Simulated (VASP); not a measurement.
Runs of VASP 6.6.1 on LaP. The structure is that of space group F-43m (No. 216), or close to it. The cells are those of the table. 

| task | level | potentials or basis | cell | cutoff (eV) | smearing | gap on the mesh (eV) | pressure (GPa) |
| --- | --- | --- | --- | --- | --- | --- | --- |
| single point | LDA | VASP PAW LDA potentials, release 64 (La, P) | a = 4.690 Å, angles 60.0°, 2 atoms | 500 | gaussian 0.01 eV | (a) | (b) |
| single point | PBEsol | VASP PAW PBE potentials, release 64 (La, P) | a = 4.629 Å, angles 60.0°, 2 atoms | 500 | fermi-dirac 0.02 eV | 1.42 | 0.0 |
| single point | PBE | VASP PAW PBE potentials, release 64 (La, P) | a = 4.690 Å, angles 60.0°, 2 atoms | 500 | fermi-dirac 0.02 eV | 1.55 | -0.2 |
| dielectric tensor | PBE | VASP PAW PBE potentials, release 64 (La, P) | a = 4.690 Å, angles 60.0°, 2 atoms | 400 | gaussian 0.01 eV | 1.55 | - |
| relaxation of cell and atoms | LDA | VASP PAW LDA potentials, release 64 (La, P) | relaxed from a = 4.685 Å, angles 60.0°, 2 atoms | 500 | fermi-dirac 0.02 eV | 1.36 | 0.0 |
| single point | LDA | VASP PAW LDA potentials, release 64 (La, P) | a = 4.595 Å, angles 60.0°, 2 atoms | 500 | fermi-dirac 0.02 eV | 1.36 | 0.0 |
| single point | r2SCAN | VASP PAW PBE potentials, release 64 (La, P) | a = 4.690 Å, angles 60.0°, 2 atoms | 550 | gaussian 0.01 eV | 1.77 | -0.1 |
| single point | PBE | VASP PAW PBE potentials, release 64 (La, P) | a = 4.685 Å, angles 60.0°, 2 atoms | 500 | fermi-dirac 0.02 eV | 1.55 | -0.1 |

Alike in all rows: no spin polarisation; k mesh 6 × 6 × 6.

Task: Fill in the values left out.

Result: (a) 1.40; (b) -2.9.

Caveats: the structure was generated, so it needn't be the stable form of LaP; spin-orbit coupling is left out, which moves the levels of the heavy elements; the PAW data sets were made with another functional, which shifts forces and pressure a little (at least some runs).

A k mesh can miss the band edges, and the runs leave out spin-orbit coupling on La.

Time and hardware: 8 timed runs behind this (inputs of 2 atoms) took 15 s to 6.5 min of wall time each (median 36 s), on one MPI rank of Intel Xeon (Emerald Rapids) or Intel Xeon 8481C. Of these: LDA single point (2 runs), 15 to 26 s each; PBEsol single point, 27 s; PBE single point (2 runs), 26 to 52 s each; LDA cell relaxation, 45 s; r2SCAN single point, 98 s. Launch command: `mpirun -np 1 vasp_std > vasp.out`. This isn't a like-for-like benchmark. The hosts were shared, so the times are rough.
